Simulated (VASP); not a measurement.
Write the native input for VASP 6.6.1 that does the following.

```
Task                   : single point
Functional             : PBE
Potentials or basis    : VASP PAW PBE potentials, release 64 (Zr_sv, N)
Cutoff                 : 600 eV
k mesh                 : 18 × 18 × 18
Occupations            : gaussian, width 0.15 eV
Spin                   : collinear spin
Starting moments       : [1.0, 0.0] μB
Fixed moment           : 1 μB
Dipole correction      : no
Further INCAR settings : ALGO = Normal; EDIFF = 1e-06; NBANDS = 20
```

The structure of ZrN lies in POSCAR:

```
ZrN
1.0
    0.0000000000      2.3425598402      2.3425598402
    2.3425598402      0.0000000000      2.3425598402
    2.3425598402      2.3425598402      0.0000000000
Zr N
1 1
Direct
    0.0000000000      0.0000000000      0.0000000000
    0.5000000000      0.5000000000      0.5000000000
```

The input as run:

INCAR

```
SYSTEM = ZrN
ALGO = Normal
EDIFF = 1E-6
ENCUT = 600
GGA = PE
GGA_COMPAT = .False.
ISIF = 2
ISMEAR = 0
ISPIN = 2
LASPH = .True.
LCHARG = .False.
LMAXMIX = 4
LORBIT = 11
LREAL = .False.
LWAVE = .False.
MAGMOM = 1 0
NBANDS = 20
NELM = 200
NUPDOWN = 1.0
PREC = Accurate
SIGMA = 0.15
```

KPOINTS

```
k-points
0
Gamma
  18 18 18
  0 0 0
```

Potentials or basis: VASP PAW PBE potentials, release 64 (Zr_sv, N).

Run with:

```console
$ cat potpaw_PBE.64/Zr_sv/POTCAR potpaw_PBE.64/N/POTCAR > POTCAR
$ mpirun -np 1 vasp_std > vasp.out
```

It gave:

```yaml
Pressure: -6.8 GPa
Net_moment: 1.00 μB per cell
Site_moments: Zr +0.57; N +0.08 μB
Valence_electrons_inside_the_program's_atomic_spheres: Zr 9.78; N 3.67
```

Caveat: the cell stands under tension; the total moment is fixed, so each spin has its own Fermi level and the state may be an excited one.

Run time: 4.5 min on 1 thread of Oxide Virtual Turin-like Processor (shared host), peak memory 0.28 GiB.
